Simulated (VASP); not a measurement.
Crystal: Fe.

```
Fe
1.0
    -1.44300    1.44300    1.44300
     1.44300   -1.44300    1.44300
     1.44300    1.44300   -1.44300
Fe
1
Direct
  0.00000 0.00000 0.00000
```

Base run:

| Quantity | Value |
| --- | --- |
| Program | VASP 6.6.1 |
| Functional | PBE |
| Potentials or basis | VASP PAW PBE potentials, release 64 (Fe) |
| Cutoff | 600 eV |
| k mesh | 15 × 15 × 15 |
| Occupations | fermi-dirac, width 0.1 eV |
| Spin | collinear spin, ferromagnetic start |
| Starting moments | [4.0] μB |

Its results: pressure -9.2 GPa; net moment 2.28 μB per cell; site moments Fe +2.29 μB.

**Question.** The run is repeated on the same cell with these changes: occupations from fermi-dirac, width 0.1 eV to fermi-dirac, width 0.0005 eV. What comes out?

**Answer.** Pressure -9.7 GPa; net moment 2.27 μB per cell; site moments Fe +2.28 μB.

Caveats: the cell stands under tension.

Time and hardware: of two timed runs behind this (PBE single point), the shorter needed 31 s of wall time and the longer 36 s, on one MPI rank of Intel Xeon (Emerald Rapids) or Intel Xeon 8481C. Launch command: `mpirun -np 1 vasp_std > vasp.out`. The hosts were shared, so the times are rough.
